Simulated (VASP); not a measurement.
Wanted: the native input for a VASP 6.6.1 run.

```yaml
Task: single point
Functional: PBE
Potentials_or_basis: VASP PAW PBE potentials, release 64 (Al, N)
Cutoff: 600 eV
k_mesh: 8 × 8 × 4
Occupations: fermi-dirac, width 0.01 eV
Spin: no spin polarisation
Dipole_correction: no
Further_INCAR_settings: ALGO = Normal; EDIFF = 1e-06; NBANDS = 16
```

The structure of AlN lies in POSCAR:

```
AlN
1.0
    3.1297569564      0.0000000289      0.0000000000
   -1.5648785032      2.7104490175      0.0000000000
    0.0000000000      0.0000000000      5.0174032965
Al N
2 2
Direct
    0.6666666663      0.3333333335      0.4992353699
    0.3333333328      0.6666666663      0.9992353697
    0.6666666663      0.3333333335      0.8807646297
    0.3333333328      0.6666666663      0.3807646299
```

One way to write it, as run:

INCAR

```
  ALGO = Normal
  EDIFF = 1E-6
  ENCUT = 600
  GGA = PE
  GGA_COMPAT = F
  ISIF = 2
  ISMEAR = -1
  LASPH = T
  LCHARG = T
  LELF = T
  LREAL = F
  LVHAR = T
  LWAVE = F
  NBANDS = 16
  NELM = 120
  PREC = Accurate
  SIGMA = 0.01
```

KPOINTS

```
k-points
0
Gamma
  8 8 4
```

Potentials or basis: VASP PAW PBE potentials, release 64 (Al, N).

The run is started by

```sh
$ cat potpaw_PBE.64/Al/POTCAR potpaw_PBE.64/N/POTCAR > POTCAR
$ mpirun -np 1 vasp_std > vasp.out
```

Results of the run:

```yaml
Pressure: -0.3 GPa
Band_gap_on_the_k_mesh: 4.05 eV
```

Run time: 22 s on 1 thread of Intel Xeon 8481C, on a shared host, peak memory 0.18 GiB.
